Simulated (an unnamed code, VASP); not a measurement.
# One calculation of HfO2, two programs

The input INCAR:

```
ALGO = Normal
EDIFF = 1E-6
ENCUT = 520
GGA = PE
ISIF = 2
ISMEAR = 0
LASPH = T
LCHARG = F
LREAL = F
LWAVE = F
NBANDS = 31
NELM = 100
PREC = Accurate
SIGMA = 0.05
```

KPOINTS

```
k-points
0
Gamma
  6 6 4
```

File POSCAR:

```
HfO2
1.0
    3.6043047840      0.0000000000      0.0000000000
    0.0000000000      3.6043047840      0.0000000000
    0.0000000000      0.0000000000      5.2639672632
Hf O
2 4
Direct
    0.5000000000      0.5000000000      0.5000000000
    0.0000000000      0.0000000000      0.0000000000
    0.0000000000      0.4845023388      0.7027598450
    0.5000000000     -0.0154976612      0.8162556554
    0.5000000000     -0.0154976612      0.3162556554
    0.0000000000      0.4845023388      0.2027598450
```

Input for the unnamed code:

```yaml
crystal:
  lattice:
    - [3.604304784, 0.0, 0.0]
    - [0.0, 3.604304784, 0.0]
    - [0.0, 0.0, 5.2639672632]
  atoms:
    - { symbol: Hf, position: [0.5, 0.5, 0.5] }
    - { symbol: Hf, position: [0.0, 0.0, 0.0] }
    - { symbol: O, position: [0.0, 0.4845023388, 0.702759845] }
    - { symbol: O, position: [0.5, -0.0154976612, 0.8162556554] }
    - { symbol: O, position: [0.5, -0.0154976612, 0.3162556554] }
    - { symbol: O, position: [0.0, 0.4845023388, 0.202759845] }
basis:
  ecutwfc: 420
kpoints:
  mp_grid: { grid: [6, 6, 4] }
hamiltonian:
  xc: pbe
scf:
  occupations: { method: gaussian, width: 0.05 }
output:
  forces: true
  stress: true
  eigenvalues: true
```

Change from the starting cell: all O atoms moved +0.075 Å, as atom 3 towards its neighbour atom 2 (Hf) at 2.420 Å.

Alike in both runs: task single point; functional PBE; k mesh 6 × 6 × 4; occupations gaussian, width 0.05 eV; no spin polarisation.

|  | VASP | unnamed code |
| --- | --- | --- |
| version | VASP 6.6.1 | unnamed code |
| potentials or method | VASP PAW PBE potentials, release 64 (Hf_pv, O) | scalar-relativistic, plane waves, PAW |
| plane-wave cutoff (eV) | 520 | 420 |
| valence electrons in the cell | 44 | 76 |

```tsv
	VASP	unnamed code	unnamed code less VASP
gap on the k mesh at the Fermi level (eV)	4.66	4.68	+0.022
least direct gap on the mesh (eV)	4.72	4.74	+0.016
pressure (GPa)	-2.5	0.6	+3.12
traceless stress, the component that is largest in VASP (GPa)	0.42	0.47	+0.055
rms of the force components (eV/Å)	0.317	0.324	+0.0072
```

Atom by atom the forces differ by 0.024 eV/Å (rms over components). The functional is the same, so the differences come from potentials, cutoffs and numerics. VASP's potentials hold 44 valence electrons a cell and the unnamed code's 76, so a difference there can come from the potentials and not from the codes.

Neither program's run includes spin-orbit coupling.

Cost of the runs:

|  | unnamed code | VASP |
| --- | --- | --- |
| wall time | 13 s | not given |
| run on | 1 thread | 1 core |
| processor | Arm Neoverse V2 | Intel Xeon Platinum 8259CL (Skylake/Cascade Lake) |
| launch command | `dft run input.yaml --threads 1 --pin off --max-ram 2560MiB --backend cpu --events-out ev --progress --plain --runs-dir out` | `mpirun -np 1 vasp_std > vasp.out` |

Each run was timed once on a shared host, so it is rough. A time includes anything else that the run computed. The unnamed code was a development build. These times show the scale of the cost.
